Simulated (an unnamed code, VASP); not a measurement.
**One calculation of In, two programs**

INCAR

```
  PREC = Accurate
  ENCUT = 520
  EDIFF = 1E-7
  ISMEAR = -1
  SIGMA = 0.1
  LREAL = F
  LASPH = T
  NELM = 80
  ALGO = Normal
  ISIF = 2
  LWAVE = F
  LCHARG = F
  GGA = B5
  ALDAX = 1.0
  AGGAX = 1.0
  AGGAC = 1.0
  ALDAC = 0.0
  NBANDS = 26
```

Contents of KPOINTS:

```
Automatic mesh
0
Gamma
  8 8 10
```

Contents of POSCAR:

```
In
1.0
    5.4332541484      0.0000000000      0.0000000000
   -2.7166270742      4.7053361177      0.0000000000
    0.0000000000      0.0000000000      3.3993577561
In
3
Direct
    0.0000000000      0.0000000000      0.0000000000
    0.3333333333      0.6666666667      0.5000000000
    0.6666666667      0.3333333333      0.5000000000
```

Input for the unnamed code:

```yaml
crystal:
  lattice:
    - [5.4332541484, 0.0, 0.0]
    - [-2.7166270742, 4.7053361177, 0.0]
    - [0.0, 0.0, 3.3993577561]
  atoms:
    - { symbol: In, position: [0.0, 0.0, 0.0] }
    - { symbol: In, position: [0.3333333333, 0.6666666667, 0.5] }
    - { symbol: In, position: [0.6666666667, 0.3333333333, 0.5] }
hamiltonian:
  xc: blyp
  pseudopotentials:
    kind: paw
    paw:
      In: "pseudopotentials/In.paw"
basis:
  ecutwfc: 420
  fft_grid_basis: typed
kpoints:
  mp_grid: { grid: [8, 8, 10], shift: [0, 0, 0] }
magnetization:
  spin_polarized: false
scf:
  occupations: { method: fermi_dirac, width: 0.1 }
  lower_state_search: "off"
output:
  stress: true
  write_density: true
  write_potential: true
  elf: true
  volumetric_format: npy
```

Alike in both runs: task single point; functional BLYP; k mesh 8 × 8 × 10; occupations fermi-dirac, width 0.1 eV; no spin polarisation.

|  | VASP | unnamed code |
| --- | --- | --- |
| version | VASP 6.6.1 | unnamed code |
| potentials or method | VASP PAW PBE potentials, release 64 (In_d) | plane waves (420 eV) with PAW, scalar-relativistic |
| plane-wave cutoff (eV) | 520 | 420 |
| valence electrons in the cell | 39 | 39 |

```tsv
	VASP	unnamed code	unnamed code less VASP
pressure (GPa)	2.4	2.4	+0.02
traceless stress, the component that is largest in VASP (GPa)	-0.29	-0.29	-0.001
```

VASP's potentials were made for PBE, not for BLYP. With one functional, cell and mesh, what is left measures potentials, basis and numerics.

Run times:

|  | unnamed code | VASP |
| --- | --- | --- |
| wall time | 4.2 s | not given |
| run on | 2 threads | 1 core |
| processor | Arm Neoverse V2 | Intel Xeon Platinum 8488C (Sapphire Rapids) |
| launch command | not recorded | `mpirun -np 1 vasp_std > vasp.out` |

Each run was timed once on a shared host, so it is rough. A run may also have computed things that aren't shown. The unnamed code was a development build. These times show the scale of the cost.
